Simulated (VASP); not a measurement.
# LaAsRuO (P4/nmm) in VASP: single point with LDA

Aim: the single point of LaAsRuO with LDA.

Program: VASP 6.6.1. These are calculated values, not measurements. Logs are shortened: lines on timing, memory, paths and dates and some standing lists are left out, and cuts for length are marked.

### 1 The cell of the first run

Symmetry: P4/nmm, No. 129, tetragonal system. Conventional cell: a = 4.058 Å, b = 4.058 Å, c = 8.362 Å, α = 90.00°, β = 90.00°, γ = 90.00°. La (site symmetry 4mm) has 4 O at 2.35 Å within 3.1 Å. Within 3.2 Å of As (site symmetry 4mm) lie 4 Ru at 2.40 Å. Ru (site symmetry -4m2) has 4 As at 2.40 Å and 4 Ru at 2.87 Å within 3.2 Å. Within 3.1 Å of O (site symmetry -4m2) lie 4 La at 2.35 Å and 4 O at 2.87 Å.

### 2 Single point, LDA

Input file INCAR:

```
SYSTEM = LaAsRuO
  PREC = Accurate
  ENCUT = 520
  EDIFF = 1E-7
  ISMEAR = 0
  SIGMA = 0.1
  LREAL = .False.
  LASPH = .True.
  NELM = 60
  ALGO = Normal
  ISIF = 2
  LWAVE = .False.
  LCHARG = .False.
  NBANDS = 46
```

Input file KPOINTS:

```
regular mesh
0
Gamma
  8 8 4
  0 0 0
```

Input file POSCAR:

```
LaAsRuO
1.0
    4.0580705233      0.0000000000      0.0000000000
    0.0000000000      4.0580705233      0.0000000000
    0.0000000000      0.0000000000      8.3616563946
La As Ru O
2 2 2 2
Direct
    0.5000000000      0.0000000000      0.1414719453
    0.0000000000      0.5000000000      0.8585280547
    0.5000000000      0.0000000000      0.6538622689
    0.0000000000      0.5000000000      0.3461377311
    0.0000000000      0.0000000000      0.5000000000
    0.5000000000      0.5000000000      0.5000000000
    0.0000000000      0.0000000000      0.0000000000
    0.5000000000      0.5000000000      0.0000000000
```

Potentials or basis: VASP PAW LDA potentials, release 64 (La, As, Ru_pv, O).

On the command line:

```
> cat potpaw_LDA.64/La/POTCAR potpaw_LDA.64/As/POTCAR potpaw_LDA.64/Ru_pv/POTCAR potpaw_LDA.64/O/POTCAR > POTCAR
> mpirun -np 1 vasp_std > vasp.out
```

OUTCAR:

```text
SYSTEM = LaAsRuO
   PREC = Accurate
   ENCUT = 520
   EDIFF = 1E-7
   ISMEAR = 0
   LREAL = .False.
   LASPH = .True.
   NELM = 60
   ISIF = 2

 ion  position               nearest neighbor table
   1  0.500  0.000  0.141-   7 2.35   8 2.35   8 2.35   7 2.35
   2  0.000  0.500  0.859-   7 2.35   8 2.35   7 2.35   8 2.35
   3  0.500  0.000  0.654-   5 2.40   6 2.40   6 2.40   5 2.40
   4  0.000  0.500  0.346-   5 2.40   6 2.40   5 2.40   6 2.40
   5  0.000  0.000  0.500-   3 2.40   4 2.40   4 2.40   3 2.40   6 2.87   6 2.87   6 2.87   6 2.87

   6  0.500  0.500  0.500-   3 2.40   4 2.40   3 2.40   4 2.40   5 2.87   5 2.87   5 2.87   5 2.87

   7  0.000  0.000  0.000-   1 2.35   2 2.35   2 2.35   1 2.35
   8  0.500  0.500  0.000-   1 2.35   2 2.35   1 2.35   2 2.35

  LATTYP: Found a simple tetragonal cell.
 ALAT       =     4.0580705233
 C/A-ratio  =     2.0605005129

  Lattice vectors:

 A1 = (   4.0580705233,   0.0000000000,   0.0000000000)
 A2 = (   0.0000000000,   4.0580705233,   0.0000000000)
 A3 = (   0.0000000000,   0.0000000000,   8.3616563946)

Analysis of symmetry for initial positions (statically):
=====================================================================
 Subroutine PRICEL returns:
 Original cell was already a primitive cell.

 Routine SETGRP: Setting up the symmetry group for a
 simple tetragonal supercell.

 Subroutine GETGRP returns: Found 16 space group operations
 (whereof  8 operations were pure point group operations)
 out of a pool of 16 trial point group operations.

The static configuration has the point symmetry D_2d.
 The point group associated with its full space group is D_4h.

Analysis of symmetry for dynamics (positions and initial velocities):
=====================================================================
 Subroutine PRICEL returns:
 Original cell was already a primitive cell.

 Routine SETGRP: Setting up the symmetry group for a
 simple tetragonal supercell.

 Subroutine GETGRP returns: Found 16 space group operations
 (whereof  8 operations were pure point group operations)
 out of a pool of 16 trial point group operations.

The dynamic configuration has the point symmetry D_2d.
 The point group associated with its full space group is D_4h.

 Subroutine INISYM returns: Found 16 space group operations
 (whereof  8 operations are pure point group operations),
 and found     1 'primitive' translations

----------------------------------------------------------------------------------------

                                     Primitive cell

  volume of cell :     137.6992

  direct lattice vectors                    reciprocal lattice vectors
     4.058070523  0.000000000  0.000000000     0.246422529  0.000000000  0.000000000
     0.000000000  4.058070523  0.000000000     0.000000000  0.246422529  0.000000000
     0.000000000  0.000000000  8.361656395     0.000000000  0.000000000  0.119593529

  length of vectors
     4.058070523  4.058070523  8.361656395     0.246422529  0.246422529  0.119593529

  position of ions in fractional coordinates (direct lattice)
     0.500000000  0.000000000  0.141471945
     0.000000000  0.500000000  0.858528055
     0.500000000  0.000000000  0.653862269
     0.000000000  0.500000000  0.346137731
     0.000000000  0.000000000  0.500000000
     0.500000000  0.500000000  0.500000000
     0.000000000  0.000000000  0.000000000
     0.500000000  0.500000000  0.000000000

  ion indices of the primitive-cell ions
   primitive index   ion index
                 1           1
                 2           2
                 3           3
                 4           4
                 5           5
                 6           6
                 7           7
                 8           8

----------------------------------------------------------------------------------------

 KPOINTS: regular mesh

Automatic generation of k-mesh.
 Grid dimensions read from file:
 generate k-points for:    8    8    4

 Generating k-lattice:

  Cartesian coordinates                     Fractional coordinates (reciprocal lattice)
     0.030802816  0.000000000  0.000000000     0.125000000  0.000000000  0.000000000
     0.000000000  0.030802816  0.000000000     0.000000000  0.125000000  0.000000000
     0.000000000  0.000000000  0.029898382     0.000000000  0.000000000  0.250000000

  Length of vectors
     0.030802816  0.030802816  0.029898382

  Shift w.r.t. Gamma in fractional coordinates (k-lattice)
     0.000000000  0.000000000  0.000000000

 Subroutine IBZKPT returns following result:
 ===========================================

 Found     45 irreducible k-points:

 Following reciprocal coordinates:
            Coordinates               Weight
  0.000000  0.000000  0.000000      1.000000
  0.125000  0.000000  0.000000      4.000000
  0.250000  0.000000  0.000000      4.000000
  0.375000  0.000000  0.000000      4.000000
  0.500000  0.000000  0.000000      2.000000
  0.125000  0.125000  0.000000      4.000000
[... 16 lines left out ...]
  0.375000  0.125000  0.250000     16.000000
  0.500000  0.125000  0.250000      8.000000
 [... further k-points ...]
   k-points           NKPTS =     45   k-points in BZ     NKDIM =     45   number of bands    NBANDS=     46
   number of dos      NEDOS =    301   number of ions     NIONS =      8
   total plane-waves  NPLWV =  57600
   dimension x,y,z NGX =    30 NGY =   30 NGZ =   64
   dimension x,y,z NGXF=    60 NGYF=   60 NGZF=  128
   ions per type =               2   2   2   2
   NGX,Y,Z   is equivalent  to a cutoff of  12.29, 12.29, 12.72 a.u.
   NGXF,Y,Z  is equivalent  to a cutoff of  24.58, 24.58, 25.45 a.u.
 SYSTEM =  LaAsRuO
   PREC   = accura    normal or accurate (medium, high low for compatibility)
   ISTART =      0    job   : 0-new  1-cont  2-samecut
   ICHARG =      2    charge: 1-file 2-atom 10-const
   ISPIN  =      1    spin polarized calculation?
   LNONCOLLINEAR =      F non collinear calculations
   LSORBIT =      F    spin-orbit coupling
   LASPH  =      T    aspherical Exc in radial PAW
   ENCUT  =  520.0 eV  38.22 Ry    6.18 a.u.   7.55  7.55 15.55*2*pi/ulx,y,z
   NELM   =     60;   NELMIN=  2; NELMDL= -5     # of ELM steps
   EDIFF  = 0.1E-06   stopping-criterion for ELM
   LREAL  =      F    real-space projection
   EDIFFG = 0.1E-05   stopping-criterion for IOM
   NSW    =      0    number of steps for IOM
   IBRION =     -1    ionic relax: 0-MD 1-quasi-New 2-CG
   NFREE  =      0    steps in history (QN), initial steepest desc. (CG)
   ISIF   =      2    stress and relaxation
   ISYM   =      2    0-nonsym 1-usesym 2-fastsym
   POTIM  = 0.5000    time-step for ionic-motion
   TEBEG  =    0.0;   TEEND  =   0.0 temperature during run
   PSTRESS=    0.0 pullay stress
   NELECT =      72.0000    total number of electrons
   NUPDOWN=      -1.0000    fix difference up-down
   EMIN   =  10.00;   EMAX   =-10.00  energy-range for DOS
   EFERMI =   0.00;   METHOD = LEGACY
   ISMEAR =     0;   SIGMA  =   0.10  broadening in eV -4-tet -1-fermi 0-gaus
   EFERMI_NEDOS =   21; number of points for ismear=-14 and -15
   IALGO  =     38    algorithm
   IMIX   =      4    mixing-type and parameters
     AMIX     =   0.40;   BMIX     =  1.00
     AMIX_MAG =   1.60;   BMIX_MAG =  1.00
  volume/ion in A,a.u.               =      17.21       116.16
  Fermi-wavevector in a.u.,A,eV,Ry     =   1.318890  2.492340 23.666929  1.739470
  Thomas-Fermi vector in A             =   2.448827
   LORBIT       =      0    0 simple, 1 ext, 2 COOP (PROOUT), +10 PAW based schemes
   GGA     = CA    functional components
   LHFCALC =     F    Hartree Fock is set to
   AEXX    =    0.0000 exact exchange contribution
   IVDW    =     0    specifies the selected vdW correction
   LEPSILON=     F    determine dielectric tensor
   LRPA    =     F    only Hartree local field effects (RPA)
 non-spin polarized calculation
 Gauss-broadening in eV      SIGMA  =   0.10
  energy-cutoff  :      520.00
  volume of cell :      137.70
 maximum number of plane-waves:      3735
   NGX = 15   NGY = 15   NGZ = 31

 number of electron      72.0000009 magnetization

 Free energy of the ion-electron system (eV)
  ---------------------------------------------------
  ext. energy  EPLUGINS =         0.00000000
  ---------------------------------------------------
  free energy    TOTEN  =       -70.39203523 eV

  energy without entropy =      -70.38057160  energy(sigma->0) =      -70.38630342

 E-fermi :   8.5863     XC(G=0): -11.5546

 val. band max:        8.5587164368   @ k =   0.1250   0.0000   0.0000
 cond. band min:       8.6305389024   @ k =   0.3750   0.3750   0.5000
 fundamental gap:      0.0718224656
 Fermi energy:         8.5862528989

 k-point     1 :       0.0000    0.0000    0.0000
  band No.  band energies     occupation
      1     -33.6361      2.00000
      2     -33.6361      2.00000
      3     -33.3552      2.00000
      4     -33.3552      2.00000
      5     -33.3321      2.00000
      6     -33.2556      2.00000
[... 38 lines left out ...]
     45      11.6794      0.00000
     46      11.6996      0.00000

 k-point     2 :       0.1250    0.0000    0.0000
  band No.  band energies     occupation
      1     -33.6270      2.00000
      2     -33.6255      2.00000
      3     -33.3676      2.00000
      4     -33.3660      2.00000
      5     -33.3291      2.00000
      6     -33.2584      2.00000
[... 38 lines left out ...]
     45      11.6488      0.00000
     46      11.6825      0.00000

 k-point     3 :       0.2500    0.0000    0.0000
  band No.  band energies     occupation
      1     -33.6007      2.00000
      2     -33.5954      2.00000
      3     -33.4022      2.00000
      4     -33.3969      2.00000
      5     -33.3205      2.00000
      6     -33.2664      2.00000
[... 1018 lines left out ...]
     45      11.6703      0.00000
     46      11.7510      0.00000

 k-point    24 :       0.5000    0.1250    0.2500
  band No.  band energies     occupation
      1     -33.5713      2.00000
      2     -33.5713      2.00000
      3     -33.4334      2.00000
      4     -33.4334      2.00000
      5     -33.2929      2.00000
      6     -33.2929      2.00000
[... 38 lines left out ...]
     45      11.7102      0.00000
     46      11.7472      0.00000

 [... further k-points ...]

------------------------ aborting loop because EDIFF is reached ----------------------------------------

  FORCE on cell =-STRESS in cart. coord.  units (eV):
  Direction    XX          YY          ZZ          XY          YZ          ZX
  --------------------------------------------------------------------------------------
  -------------------------------------------------------------------------------------
  Total        0.3411092      0.3411092      0.2253028      0.0000000      0.0000000      0.0000000
  in kB        3.9689217      3.9689217      2.6214751      0.0000000      0.0000000      0.0000000
  external PRESSURE =       3.5197729 kB  Pullay stress =       0.0000000 kB

 VOLUME and BASIS-vectors are now :
 -----------------------------------------------------------------------------
  energy-cutoff  :      520.00
  volume of cell :      137.70
      direct lattice vectors                 reciprocal lattice vectors
     4.058070523  0.000000000  0.000000000     0.246422529  0.000000000  0.000000000
     0.000000000  4.058070523  0.000000000     0.000000000  0.246422529  0.000000000
     0.000000000  0.000000000  8.361656395     0.000000000  0.000000000  0.119593529

 POSITION                                       TOTAL-FORCE (eV/Angst)
 -----------------------------------------------------------------------------------
      2.02904      0.00000      1.18294         0.000000     -0.000000      0.005766
      0.00000      2.02904      7.17872        -0.000000      0.000000     -0.005766
      2.02904      0.00000      5.46737         0.000000      0.000000      0.076913
      0.00000      2.02904      2.89428        -0.000000     -0.000000     -0.076913
      0.00000      0.00000      4.18083        -0.000000      0.000000      0.000000
      2.02904      2.02904      4.18083        -0.000000     -0.000000      0.000000
      0.00000      0.00000      0.00000        -0.000000      0.000000      0.000000
      2.02904      2.02904      0.00000         0.000000     -0.000000      0.000000
 -----------------------------------------------------------------------------------
    total drift:                                0.000000      0.000000      0.000000

  FREE ENERGIE OF THE ION-ELECTRON SYSTEM (eV)
  ---------------------------------------------------
  free  energy   TOTEN  =       -70.3920352347 eV

  energy  without entropy=      -70.3805716001  energy(sigma->0) =      -70.38630342
```

Run time: 8.3 min. Hardware: 1 thread of Intel Xeon Platinum 8488C (Sapphire Rapids), shared host; peak memory 0.4 GiB.

Results:

| Item | Value |
| --- | --- |
| Free energy | -70.3920 eV |
| Pressure | 0.4 GPa |
| Largest force | 0.077 eV/Å |
| Band gap on the k mesh | zero (bands 36 and 37 overlap by 0.75 eV) |

Forces on the atoms (eV/Å):
```
La   0.000  0.000  0.006
La   0.000  0.000 -0.006
As   0.000  0.000  0.077
As   0.000  0.000 -0.077
Ru   0.000  0.000  0.000
Ru   0.000  0.000  0.000
O    0.000  0.000  0.000
O    0.000  0.000  0.000
```

Stress tensor (GPa, compression positive):
```
0.40 0.00 0.00
0.00 0.40 0.00
0.00 0.00 0.26
```

Levels at points of the mesh, in eV from the Fermi level:
| k point | band 34 | band 35 | band 36 | band 37 | band 38 | band 39 |
| --- | --- | --- | --- | --- | --- | --- |
| (0.00, 0.00, 0.00) | 0.18 | 0.36 | 0.36 | 1.28 | 1.63 | 2.35 |
| (0.50, 0.00, 0.00) | -1.63 | -0.90 | -0.90 | 1.50 | 1.50 | 1.73 |
| (0.50, 0.50, 0.00) | -1.96 | -0.73 | -0.73 | -0.38 | -0.38 | 1.86 |
| (0.00, 0.00, 0.50) | 0.18 | 0.37 | 0.37 | 0.93 | 1.63 | 1.77 |
| (0.50, 0.00, 0.50) | -1.61 | -1.00 | -1.00 | 1.69 | 1.69 | 1.89 |
| (0.50, 0.50, 0.50) | -1.83 | -0.74 | -0.74 | -0.38 | -0.38 | 1.87 |

Caveat: spin-orbit coupling is left out, which moves the levels of the heavy elements.

The gap in the log of VASP goes by the Fermi energy; the results here count the filled bands.